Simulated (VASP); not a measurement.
# ErCl in VASP: single point with PBE

Aim: the single point of ErCl with PBE.

Program: VASP 6.6.1. These are calculated values, not measurements. Logs are shortened: lines on timing, memory, paths and dates and some standing lists are left out, and cuts for length are marked.

## 1. The cell of the first run

The typed cell holds 2 atoms: a = 3.455 Å, b = 3.455 Å, c = 3.455 Å, α = 90.00°, β = 90.00°, γ = 90.00°.

The cell was generated, and may not be a known phase.

## 2. Single point, PBE

Input file INCAR:

```
SYSTEM = ErCl
  ALGO = All
  EDIFF = 1E-6
  ENCUT = 690
  GGA = PE
  GGA_COMPAT = .False.
  ISEARCH = 1
  ISIF = 2
  ISMEAR = 0
  KPAR = 4
  LASPH = .True.
  LCHARG = .False.
  LMAXMIX = 6
  LREAL = .False.
  LWAVE = .False.
  NBANDS = 22
  NELM = 300
  PREC = Accurate
  SIGMA = 0.1
```

Input file KPOINTS:

```
k-points
0
Gamma
  16 16 16
  0 0 0
```

Input file POSCAR:

```
ErCl
1.0
    3.4547151133      0.0000000000      0.0000000000
    0.0000000000      3.4547151133      0.0000000000
    0.0000000000      0.0000000000      3.4551393908
Er Cl
1 1
Direct
    0.5000000000      0.5000000000      0.5000000000
    0.0000000000      0.0000000000      0.0000000000
```

Potentials or basis: VASP PAW PBE potentials, release 64 (Er, Cl).

Command:

```
$ cat potpaw_PBE.64/Er/POTCAR potpaw_PBE.64/Cl/POTCAR > POTCAR
$ mpirun -np 4 vasp_std > vasp.out
```

OUTCAR:

```text
SYSTEM = ErCl
   EDIFF = 1E-6
   ENCUT = 690
   GGA = PE
   ISIF = 2
   ISMEAR = 0
   LASPH = .True.
   LREAL = .False.
   NELM = 300
   PREC = Accurate

 ion  position               nearest neighbor table
   1  0.500  0.500  0.500-   2 2.99   2 2.99   2 2.99   2 2.99   2 2.99   2 2.99   2 2.99   2 2.99

   2  0.000  0.000  0.000-   1 2.99   1 2.99   1 2.99   1 2.99   1 2.99   1 2.99   1 2.99   1 2.99

  LATTYP: Found a simple tetragonal cell.
 ALAT       =     3.4547151133
 C/A-ratio  =     1.0001228111

  Lattice vectors:

 A1 = (   3.4547151133,   0.0000000000,   0.0000000000)
 A2 = (   0.0000000000,   3.4547151133,   0.0000000000)
 A3 = (   0.0000000000,   0.0000000000,   3.4551393908)

Analysis of symmetry for initial positions (statically):
=====================================================================
 Subroutine PRICEL returns:
 Original cell was already a primitive cell.

 Routine SETGRP: Setting up the symmetry group for a
 simple tetragonal supercell.

 Subroutine GETGRP returns: Found 16 space group operations
 (whereof 16 operations were pure point group operations)
 out of a pool of 16 trial point group operations.

The static configuration has the point symmetry D_4h.

Analysis of symmetry for dynamics (positions and initial velocities):
=====================================================================
 Subroutine PRICEL returns:
 Original cell was already a primitive cell.

 Routine SETGRP: Setting up the symmetry group for a
 simple tetragonal supercell.

 Subroutine GETGRP returns: Found 16 space group operations
 (whereof 16 operations were pure point group operations)
 out of a pool of 16 trial point group operations.

The dynamic configuration has the point symmetry D_4h.

 Subroutine INISYM returns: Found 16 space group operations
 (whereof 16 operations are pure point group operations),
 and found     1 'primitive' translations

----------------------------------------------------------------------------------------

                                     Primitive cell

  volume of cell :      41.2373

  direct lattice vectors                    reciprocal lattice vectors
     3.454715113  0.000000000  0.000000000     0.289459468  0.000000000  0.000000000
     0.000000000  3.454715113  0.000000000     0.000000000  0.289459468  0.000000000
     0.000000000  0.000000000  3.455139391     0.000000000  0.000000000  0.289423924

  length of vectors
     3.454715113  3.454715113  3.455139391     0.289459468  0.289459468  0.289423924

  position of ions in fractional coordinates (direct lattice)
     0.500000000  0.500000000  0.500000000
     0.000000000  0.000000000  0.000000000

  ion indices of the primitive-cell ions
   primitive index   ion index
                 1           1
                 2           2

----------------------------------------------------------------------------------------

 KPOINTS: k-points

Automatic generation of k-mesh.
 Grid dimensions read from file:
 generate k-points for:   16   16   16

 Generating k-lattice:

  Cartesian coordinates                     Fractional coordinates (reciprocal lattice)
     0.018091217  0.000000000  0.000000000     0.062500000  0.000000000  0.000000000
     0.000000000  0.018091217  0.000000000     0.000000000  0.062500000  0.000000000
     0.000000000  0.000000000  0.018088995     0.000000000  0.000000000  0.062500000

  Length of vectors
     0.018091217  0.018091217  0.018088995

  Shift w.r.t. Gamma in fractional coordinates (k-lattice)
     0.000000000  0.000000000  0.000000000

 Subroutine IBZKPT returns following result:
 ===========================================

 Found    405 irreducible k-points:

 Following reciprocal coordinates:
            Coordinates               Weight
  0.000000  0.000000  0.000000      1.000000
  0.062500  0.000000  0.000000      4.000000
  0.125000  0.000000  0.000000      4.000000
  0.187500  0.000000  0.000000      4.000000
  0.250000  0.000000  0.000000      4.000000
  0.312500  0.000000  0.000000      4.000000
[... 16 lines left out ...]
  0.437500  0.125000  0.000000      8.000000
  0.500000  0.125000  0.000000      4.000000
 [... further k-points ...]
   k-points           NKPTS =    405   k-points in BZ     NKDIM =    405   number of bands    NBANDS=     22
   number of dos      NEDOS =    301   number of ions     NIONS =      2
   total plane-waves  NPLWV =  27000
   dimension x,y,z NGX =    30 NGY =   30 NGZ =   30
   dimension x,y,z NGXF=    60 NGYF=   60 NGZF=   60
   ions per type =               1   1
   NGX,Y,Z   is equivalent  to a cutoff of  14.44, 14.44, 14.43 a.u.
   NGXF,Y,Z  is equivalent  to a cutoff of  28.87, 28.87, 28.87 a.u.
 SYSTEM =  ErCl
   PREC   = accura    normal or accurate (medium, high low for compatibility)
   ISTART =      0    job   : 0-new  1-cont  2-samecut
   ICHARG =      2    charge: 1-file 2-atom 10-const
   ISPIN  =      1    spin polarized calculation?
   LNONCOLLINEAR =      F non collinear calculations
   LSORBIT =      F    spin-orbit coupling
   LASPH  =      T    aspherical Exc in radial PAW
   ENCUT  =  690.0 eV  50.71 Ry    7.12 a.u.   7.40  7.40  7.40*2*pi/ulx,y,z
   NELM   =    300;   NELMIN=  2; NELMDL= -5     # of ELM steps
   EDIFF  = 0.1E-05   stopping-criterion for ELM
   LREAL  =      F    real-space projection
   EDIFFG = 0.1E-04   stopping-criterion for IOM
   NSW    =      0    number of steps for IOM
   IBRION =     -1    ionic relax: 0-MD 1-quasi-New 2-CG
   NFREE  =      0    steps in history (QN), initial steepest desc. (CG)
   ISIF   =      2    stress and relaxation
   ISYM   =      2    0-nonsym 1-usesym 2-fastsym
   POTIM  = 0.5000    time-step for ionic-motion
   TEBEG  =    0.0;   TEEND  =   0.0 temperature during run
   PSTRESS=    0.0 pullay stress
   NELECT =      29.0000    total number of electrons
   NUPDOWN=      -1.0000    fix difference up-down
   EMIN   =  10.00;   EMAX   =-10.00  energy-range for DOS
   EFERMI =   0.00;   METHOD = LEGACY
   ISMEAR =     0;   SIGMA  =   0.10  broadening in eV -4-tet -1-fermi 0-gaus
   EFERMI_NEDOS =   21; number of points for ismear=-14 and -15
   IALGO  =     58    algorithm
   IMIX   =      4    mixing-type and parameters
     AMIX     =   0.40;   BMIX     =  1.00
     AMIX_MAG =   1.60;   BMIX_MAG =  1.00
  volume/ion in A,a.u.               =      20.62       139.14
  Fermi-wavevector in a.u.,A,eV,Ry     =   1.455830  2.751121 28.836765  2.119442
  Thomas-Fermi vector in A             =   2.572819
   LORBIT       =      0    0 simple, 1 ext, 2 COOP (PROOUT), +10 PAW based schemes
   GGA     = PE    functional components
   LHFCALC =     F    Hartree Fock is set to
   AEXX    =    0.0000 exact exchange contribution
   IVDW    =     0    specifies the selected vdW correction
   LEPSILON=     F    determine dielectric tensor
   LRPA    =     F    only Hartree local field effects (RPA)
 non-spin polarized calculation
 Gauss-broadening in eV      SIGMA  =   0.10
  energy-cutoff  :      690.00
  volume of cell :       41.24
 maximum number of plane-waves:      1743
 NGX is ok and might be reduce to    30

 number of electron      28.9999995 magnetization

 Free energy of the ion-electron system (eV)
  ---------------------------------------------------
  ext. energy  EPLUGINS =         0.00000000
  ---------------------------------------------------
  free energy    TOTEN  =        -8.01279291 eV

  energy without entropy =       -7.87737430  energy(sigma->0) =       -7.94508360

 E-fermi :   6.4794     XC(G=0): -10.9059

 val. band max:        6.4824845489   @ k =   0.1250   0.0000   0.0000
 cond. band min:       6.4832877739   @ k =   0.2500   0.0000   0.0625
 fundamental gap:      0.0008032250
 Fermi energy:         6.4793706784

 k-point     1 :       0.0000    0.0000    0.0000
  band No.  band energies     occupation
      1     -42.0543      2.00000
      2     -16.4265      2.00000
      3     -16.4261      2.00000
      4     -16.4261      2.00000
      5     -12.7081      2.00000
      6       0.4031      2.00000
[... 14 lines left out ...]
     21      11.1708      0.00000
     22      15.4774      0.00000

 k-point     2 :       0.0625    0.0000    0.0000
  band No.  band energies     occupation
      1     -42.0534      2.00000
      2     -16.4555      2.00000
      3     -16.4244      2.00000
      4     -16.4239      2.00000
      5     -12.6766      2.00000
      6       0.2310      2.00000
[... 14 lines left out ...]
     21      11.1998      0.00000
     22      15.2707      0.00000

 k-point     3 :       0.1250    0.0000    0.0000
  band No.  band energies     occupation
      1     -42.0508      2.00000
      2     -16.5371      2.00000
      3     -16.4182      2.00000
      4     -16.4177      2.00000
      5     -12.5881      2.00000
      6      -0.2048      2.00000
[... 14 lines left out ...]
     21      11.2891      0.00000
     22      14.5910      0.00000

 k-point     4 :       0.1875    0.0000    0.0000
  band No.  band energies     occupation
      1     -42.0469      2.00000
      2     -16.6541      2.00000
      3     -16.4089      2.00000
      4     -16.4084      2.00000
      5     -12.4583      2.00000
      6      -0.7554      2.00000
[... 14 lines left out ...]
     21      11.4299      0.00000
     22      13.7614      0.00000

 k-point     5 :       0.2500    0.0000    0.0000
  band No.  band energies     occupation
      1     -42.0424      2.00000
      2     -16.7850      2.00000
      3     -16.3979      2.00000
      4     -16.3974      2.00000
      5     -12.3081      2.00000
      6      -1.3108      2.00000
[... 14 lines left out ...]
     21      11.6089      0.00000
     22      12.9359      0.00000

 k-point     6 :       0.3125    0.0000    0.0000
  band No.  band energies     occupation
      1     -42.0378      2.00000
      2     -16.9095      2.00000
      3     -16.3869      2.00000
      4     -16.3864      2.00000
      5     -12.1594      2.00000
      6      -1.8023      2.00000
[... 14 lines left out ...]
     21      11.8053      0.00000
     22      12.1744      0.00000

 k-point     7 :       0.3750    0.0000    0.0000
  band No.  band energies     occupation
      1     -42.0339      2.00000
      2     -17.0106      2.00000
      3     -16.3775      2.00000
      4     -16.3770      2.00000
      5     -12.0336      2.00000
      6      -2.1850      2.00000
[... 324 lines left out ...]
      6      -1.2533      2.00000
[... 14 lines left out ...]
     21      12.0024      0.00000
     22      13.5677      0.00000

 k-point    21 :       0.3125    0.1250    0.0000
  band No.  band energies     occupation
      1     -42.0344      2.00000
      2     -16.8855      2.00000
      3     -16.4705      2.00000
      4     -16.3795      2.00000
      5     -12.1355      2.00000
      6      -1.6927      2.00000
[... 14 lines left out ...]
     21      11.8973      0.00000
     22      12.9568      0.00000

 k-point    22 :       0.3750    0.1250    0.0000
  band No.  band energies     occupation
      1     -42.0306      2.00000
      2     -16.9821      2.00000
      3     -16.4576      2.00000
      4     -16.3704      2.00000
      5     -12.0325      2.00000
      6      -2.0385      2.00000
[... 14 lines left out ...]
     21      11.6399      0.00000
     22      12.5112      0.00000

 k-point    23 :       0.4375    0.1250    0.0000
  band No.  band energies     occupation
      1     -42.0280      2.00000
      2     -17.0450      2.00000
      3     -16.4488      2.00000
      4     -16.3643      2.00000
      5     -11.9638      2.00000
      6      -2.2585      2.00000
[... 14 lines left out ...]
     21      11.3116      0.00000
     22      12.3278      0.00000

 k-point    24 :       0.5000    0.1250    0.0000
  band No.  band energies     occupation
      1     -42.0271      2.00000
      2     -17.0669      2.00000
      3     -16.4457      2.00000
      4     -16.3621      2.00000
      5     -11.9396      2.00000
      6      -2.3340      2.00000
[... 14 lines left out ...]
     21      11.1544      0.00000
     22      12.3540      0.00000

 [... further k-points ...]
[... 5 lines left out ...]
  --------------------------------------------------------------------------------------
  -------------------------------------------------------------------------------------
  Total        0.3879259      0.3879259      0.3903675      0.0000000      0.0000000     -0.0000000
  in kB       15.0719452     15.0719452     15.1668080      0.0000000      0.0000000     -0.0000000
  external PRESSURE =      15.1035661 kB  Pullay stress =       0.0000000 kB

 VOLUME and BASIS-vectors are now :
 -----------------------------------------------------------------------------
  energy-cutoff  :      690.00
  volume of cell :       41.24
      direct lattice vectors                 reciprocal lattice vectors
     3.454715113  0.000000000  0.000000000     0.289459468  0.000000000  0.000000000
     0.000000000  3.454715113  0.000000000     0.000000000  0.289459468  0.000000000
     0.000000000  0.000000000  3.455139391     0.000000000  0.000000000  0.289423924

 POSITION                                       TOTAL-FORCE (eV/Angst)
 -----------------------------------------------------------------------------------
      1.72736      1.72736      1.72757         0.000000      0.000000      0.000000
      0.00000      0.00000      0.00000         0.000000      0.000000      0.000000
 -----------------------------------------------------------------------------------
    total drift:                                0.000000      0.000000      0.000000

  FREE ENERGIE OF THE ION-ELECTRON SYSTEM (eV)
  ---------------------------------------------------
  free  energy   TOTEN  =        -8.0127929126 eV

  energy  without entropy=       -7.8773795358  energy(sigma->0) =       -7.94508622
```

Wall time 7.5 min (4 MPI ranks of Intel Xeon Platinum 8375C at 2.90GHz (Ice Lake), shared host); peak memory 1.1 GiB.

Results:

| Quantity | Value |
| --- | --- |
| Free energy | -8.0128 eV |
| Pressure | 1.5 GPa |
| Band gap on the k mesh | zero (an odd number of electrons rules out a gap without spin polarisation) |

Levels at points of the mesh, in eV from the Fermi level:
```csv
k point,band 11,band 12,band 13,band 14,band 15,band 16,band 17,band 18,band 19,band 20
"(0.00, 0.00, 0.00)",-1.20,-0.16,-0.16,-0.16,-0.06,0.01,0.01,0.01,4.69,4.69
"(0.50, 0.00, 0.00)",-0.16,-0.16,-0.11,-0.01,-0.01,0.27,2.76,3.13,4.49,4.90
"(0.50, 0.50, 0.00)",-0.19,-0.08,-0.08,-0.03,0.01,0.03,0.75,2.12,2.12,7.33
"(0.00, 0.00, 0.50)",-0.16,-0.16,-0.11,-0.01,-0.01,0.27,2.76,3.13,4.49,4.90
"(0.50, 0.00, 0.50)",-0.19,-0.08,-0.08,-0.03,0.01,0.03,0.75,2.12,2.12,7.33
"(0.50, 0.50, 0.50)",-0.15,-0.07,-0.05,-0.05,-0.05,3.51,3.51,3.51,4.75,4.75
```

Caveat: spin-orbit coupling is left out, which moves the levels of the heavy elements; an odd number of electrons without spin polarisation forces a metal; a magnetic or distorted state may lie lower; the run has no spin polarisation; semilocal functionals describe open f shells poorly, which spoils levels, moments and volumes.
